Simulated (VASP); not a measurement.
A run of VASP 6.6.1:

POSCAR

```
B16As16F
1.0
   -4.8093418000      4.8093418000     -4.8093418000
    4.8093418000      4.8093418000      4.8093418000
    4.8093418000     -4.8093418000     -4.8093418000
B As F
16 16 1
Direct
    0.0079739100      0.0090210100      0.7565868800
    0.0005764900      0.2516064800      0.4991970800
   -0.0067978900      0.5016315700      0.2492006700
    0.0005874100      0.7516116300     -0.0007981300
    0.2505896400      0.0016317400      0.4991876900
    0.2451754100      0.2462226000      0.2492066900
    0.2451891000      0.5016346600     -0.0062059100
    0.2505836300      0.7516482000      0.7492017500
    0.5005841400     -0.0057557200      0.2491944000
    0.5005852500      0.2462153900     -0.0061920000
    0.5005810700      0.5016333700      0.7418283200
    0.5005887600      0.7570337500      0.5046208300
    0.7505952900      0.0016408000     -0.0008120500
    0.7505897200      0.2516416800      0.7492050000
    0.7560070800      0.5016313200      0.5046133200
    0.7559951600      0.7570485300      0.2492104300
    0.0001108000      0.0011347300     -0.0002990200
    0.0001003800      0.2521226600      0.7487216100
    0.0010820600      0.5016207000      0.5001909600
    0.0010692600      0.7526071100      0.2492039400
    0.2510725300      0.0011557800      0.7487030500
    0.2495975300      0.2506458000      0.4987051900
    0.2415527200      0.5016304600      0.2491966600
    0.2496145700      0.7511433700     -0.0017784500
    0.5005960100      0.0021103300      0.5001876900
    0.5005885100      0.2426063800      0.2492255100
    0.5005979200      0.5016257200     -0.0098107300
    0.5005806800      0.7526247800      0.7496974500
    0.7515531000      0.0021144900      0.2491783900
    0.7500988900      0.2506639100     -0.0017749300
    0.7515677800      0.5016334600      0.7496832800
    0.7596194000      0.7606656800      0.5082404600
    0.5005927900      0.5016343900      0.2492268100
```

File INCAR.step1:

```
SYSTEM = B16As16F
PREC = Accurate
ENCUT = 520
EDIFF = 1E-5
ISMEAR = -1
SIGMA = 0.01
LREAL = Auto
LASPH = .TRUE.
NELM = 120
ALGO = Normal
ISIF = 2
LWAVE = .TRUE.
LCHARG = .FALSE.
GGA = PE
NELECT = 136.0
NBANDS = 90
GGA_COMPAT = .FALSE.
```

Contents of INCAR.step2:

```
SYSTEM = B16As16F
PREC = Accurate
ENCUT = 520
EDIFF = 1E-6
ISMEAR = -1
SIGMA = 0.01
LREAL = Auto
LASPH = .TRUE.
NELM = 120
ALGO = Normal
ISIF = 2
LWAVE = .FALSE.
LCHARG = .FALSE.
GGA = PE
LHFCALC = .TRUE.
AEXX = 0.25
PRECFOCK = Fast
ISTART = 1
NELECT = 136.0
NBANDS = 90
GGA_COMPAT = .FALSE.
```

KPOINTS

```
regular mesh
0
G
  1 1 1
  0 0 0
```

Potentials or basis: VASP PAW PBE potentials, release 64 (B, As, F).

The run is started by

```bash
$ cat potpaw_PBE.64/B/POTCAR potpaw_PBE.64/As/POTCAR potpaw_PBE.64/F/POTCAR > POTCAR
$ cp INCAR.step1 INCAR
$ mpirun -np 1 vasp_gam > vasp.out
$ cp INCAR.step2 INCAR
$ mpirun -np 1 vasp_gam > vasp.out
```

Hardware: 1 thread of Intel Xeon 8481C, on a shared host.

How long does it take, and how much memory?

Wall time 9.9 min on 1 thread of Intel Xeon 8481C, on a shared host, peak memory 0.64 GiB. Counts: k points 1.
